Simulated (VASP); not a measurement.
# Zr2ZnN2 in VASP: further runs, part 2 of 2

VASP 6.6.1. The steps go on from the part before.

## Step 4: Single point, PBE, collinear spin

This run uses another cell than the first one, of 15.17 Å³/atom.

File INCAR:

```
PREC     = Accurate       # precision mode
ENCUT    = 520            # plane-wave cutoff, eV
EDIFF    = 1E-6           # SCF threshold, eV
ISMEAR   = 0              # smearing method
SIGMA    = 0.1            # smearing width, eV
LREAL    = F              # projectors in reciprocal space
LASPH    = T              # aspherical terms in the spheres
NELM     = 150            # most SCF steps
ALGO     = Normal         # electronic algorithm
ISIF     = 2              # what is computed and relaxed
LWAVE    = F              # write WAVECAR
LCHARG   = F              # write CHGCAR
ISPIN    = 2              # spin polarisation
MAGMOM   = 1 1 0 0 0      # initial moments
LORBIT   = 11             # projections on sites
LMAXMIX  = 4              # l up to which the mixer works
GGA      = PE             # functional
NBANDS   = 35             # bands
```

File KPOINTS:

```
Automatic mesh
0
Gamma
  6 6 4
```

File POSCAR:

```
Zr2ZnN2
1.0
    2.2337234081     -2.5642890947      0.0000000000
    2.2337234081      2.5642890947      0.0000000000
    0.0000000000      0.0000000000      6.6227133844
Zr Zn N
2 1 2
Direct
    0.0000000000      0.0000000000      0.2899489291
    0.0000000000      0.0000000000      0.7100510709
    0.5000000000      0.5000000000      0.0000000000
    0.5000000000      0.0000000000      0.5000000000
    0.0000000000      0.5000000000      0.5000000000
```

Potentials or basis: VASP PAW PBE potentials, release 64 (Zr_sv, Zn, N).

Launch:

```sh
cat potpaw_PBE.64/Zr_sv/POTCAR potpaw_PBE.64/Zn/POTCAR potpaw_PBE.64/N/POTCAR > POTCAR
mpirun -np 1 vasp_std > vasp.out
```

OUTCAR:

```text
PREC = Accurate
   ENCUT = 520
   EDIFF = 1E-6
   ISMEAR = 0
   LREAL = F
   LASPH = T
   NELM = 150
   ISIF = 2
   ISPIN = 2
   LORBIT = 11
   GGA = PE

 ion  position               nearest neighbor table
   1  0.000  0.000  0.290-   4 2.20   5 2.20   5 2.20   4 2.20   2 2.78   3 2.95   3 2.95   3 3.20
                             3 3.20   2 3.84
   2  0.000  0.000  0.710-   4 2.20   5 2.20   5 2.20   4 2.20   1 2.78   3 2.95   3 2.95   3 3.20
                             3 3.20   1 3.84
   3  0.500  0.500  0.000-   1 2.95   2 2.95   1 2.95   2 2.95   1 3.20   2 3.20   1 3.20   2 3.20

   4  0.500  0.000  0.500-   1 2.20   2 2.20   1 2.20   2 2.20
   5  0.000  0.500  0.500-   1 2.20   2 2.20   1 2.20   2 2.20

  LATTYP: Found a base centered orthorhombic cell.
 ALAT       =     4.4674468162
 B/A-ratio  =     1.1479886388
 C/A-ratio  =     1.4824381032

  Lattice vectors:

 A1 = (   2.2337234081,  -2.5642890947,   0.0000000000)
 A2 = (   2.2337234081,   2.5642890947,   0.0000000000)
 A3 = (   0.0000000000,   0.0000000000,   6.6227133844)
[... 2041 lines left out ...]
  --------------------------------------------------------------------------------------
  -------------------------------------------------------------------------------------
  Total       -0.0365848      0.0920462      0.1438679      0.0000000      0.0000000      0.0000000
  in kB       -0.7725900      1.9438111      3.0381715      0.0000000      0.0000000      0.0000000
  external PRESSURE =       1.4031308 kB  Pullay stress =       0.0000000 kB

 VOLUME and BASIS-vectors are now :
 -----------------------------------------------------------------------------
  energy-cutoff  :      520.00
  volume of cell :       75.87
      direct lattice vectors                 reciprocal lattice vectors
     2.233723408 -2.564289095  0.000000000     0.223841501 -0.194985815  0.000000000
     2.233723408  2.564289095  0.000000000     0.223841501  0.194985815  0.000000000
     0.000000000  0.000000000  6.622713384     0.000000000  0.000000000  0.150995512

 POSITION                                       TOTAL-FORCE (eV/Angst)
 -----------------------------------------------------------------------------------
      0.00000      0.00000      1.92025        -0.000000     -0.000000     -0.007212
      0.00000      0.00000      4.70246         0.000000     -0.000000      0.007212
      2.23372      0.00000      0.00000         0.000000      0.000000      0.000000
      1.11686     -1.28214      3.31136         0.000000     -0.000000      0.000000
      1.11686      1.28214      3.31136         0.000000     -0.000000      0.000000
 -----------------------------------------------------------------------------------
    total drift:                                0.000000      0.000000      0.000000

  FREE ENERGIE OF THE ION-ELECTRON SYSTEM (eV)
  ---------------------------------------------------
  free  energy   TOTEN  =       -36.9688414000 eV

  energy  without entropy=      -36.9593310913  energy(sigma->0) =      -36.96408625

 total charge

# of ion       s       p       d       tot
------------------------------------------
    1        2.172   6.016   1.638   9.826
    2        2.172   6.016   1.638   9.826
    3        0.664   0.434   9.678  10.776
    4        1.295   2.344   0.000   3.639
    5        1.295   2.344   0.000   3.639
--------------------------------------------------
tot          7.600  17.153  12.953  37.706

 magnetization (x)

# of ion       s       p       d       tot
------------------------------------------
    1       -0.000  -0.000  -0.000  -0.000
    2       -0.000  -0.000  -0.000  -0.000
    3        0.000  -0.000   0.000  -0.000
    4       -0.000  -0.000   0.000  -0.000
    5       -0.000  -0.000   0.000  -0.000
--------------------------------------------------
tot         -0.000  -0.000  -0.000  -0.000
```

OSZICAR:

```text
N       E                     dE             d eps       ncg     rms          rms(c)
DAV:   1     0.478735075458E+03    0.47874E+03   -0.22500E+04  5492   0.151E+03
DAV:   2     0.829347004466E+01   -0.47044E+03   -0.43771E+03  5790   0.420E+02
DAV:   3    -0.432514109188E+02   -0.51545E+02   -0.49362E+02  7840   0.130E+02
DAV:   4    -0.466467207587E+02   -0.33953E+01   -0.33651E+01  7721   0.263E+01
DAV:   5    -0.467402426418E+02   -0.93522E-01   -0.93433E-01  7397   0.390E+00    0.313E+01
DAV:   6    -0.431856375250E+02    0.35546E+01   -0.12427E+02  7197   0.535E+01    0.181E+01
DAV:   7    -0.369864886331E+02    0.61991E+01   -0.16219E+01  6726   0.218E+01    0.112E+01
DAV:   8    -0.369960378373E+02   -0.95492E-02   -0.26723E+00  6079   0.760E+00    0.176E+00
DAV:   9    -0.369684337177E+02    0.27604E-01   -0.16879E-01  7788   0.205E+00    0.738E-01
DAV:  10    -0.369682908654E+02    0.14285E-03   -0.18973E-02  6698   0.758E-01    0.521E-01
DAV:  11    -0.369689090873E+02   -0.61822E-03   -0.23731E-03  7332   0.322E-01    0.200E-01
DAV:  12    -0.369688461066E+02    0.62981E-04   -0.53000E-04  7451   0.156E-01    0.592E-02
DAV:  13    -0.369688392640E+02    0.68426E-05   -0.83840E-05  6969   0.520E-02    0.330E-02
DAV:  14    -0.369688412645E+02   -0.20005E-05   -0.15754E-05  6627   0.246E-02    0.580E-03
DAV:  15    -0.369688414000E+02   -0.13550E-06   -0.11622E-06  3989   0.710E-03
   1 F= -.36968841E+02 E0= -.36964086E+02  d E =-.951031E-02  mag=    -0.0000
```

stdout:

```text
POSCAR found type information on POSCAR ZrZnN
 POSCAR found :  3 types and       5 ions
 scaLAPACK will be used
 LDA part: xc-table for (Slater+PW92), standard interpolation
 POSCAR, INCAR and KPOINTS ok, starting setup
 FFT: planning ... GRIDC
 FFT: planning ... GRID_SOFT
 FFT: planning ... GRID
 WAVECAR not read
 entering main loop
```

Wall time 2.1 min (1 thread of AMD EPYC 9R45 (Zen 5), shared host); peak memory 0.29 GiB.

Results:

```yaml
Free_energy: -36.9688 eV
Pressure: 0.1 GPa
Largest_force: 0.007 eV/Å
Band_gap_on_the_k_mesh: zero (filled and empty bands overlap)
Net_moment: 0.00 μB per cell
Valence_electrons_inside_the_program's_atomic_spheres: Zr 9.83; Zn 10.78; N 3.64
```

Forces on the atoms (eV/Å):
```
Zr   0.000  0.000 -0.007
Zr   0.000  0.000  0.007
Zn   0.000  0.000  0.000
N    0.000  0.000  0.000
N    0.000  0.000  0.000
```

## Step 5: The runs side by side

| spin | cell | k mesh | smearing | gap on the mesh (eV) | pressure (GPa) | largest force (eV/Å) |
| --- | --- | --- | --- | --- | --- | --- |
| off | a = 3.386, b = 3.386, c = 6.734 Å, angles 90.0, 90.0, 99.1°, 5 atoms, atomic positions A | 12 × 12 × 6 | gaussian 0.1 eV | none | 0.1 | 0.02 |
| off | a = 3.400, b = 3.401, c = 13.245 Å, angles 90.0, 89.9, 97.9°, 10 atoms, atomic positions B | 6 × 6 × 2 | gaussian 0.2 eV | none | 0.2 | 0.03 |
| collinear | a = 3.401, b = 3.401, c = 6.623 Å, angles 90.0, 90.0, 97.9°, 5 atoms, atomic positions C | 6 × 6 × 4 | gaussian 0.1 eV | none | 0.1 | 0.01 |

Alike in all rows: task single point; level PBE; potentials or basis VASP PAW PBE potentials, release 64 (Zr_sv, Zn, N); cutoff (eV) 520.

Total energies depend on the potentials used, so only differences within one code and one set of settings carry meaning.
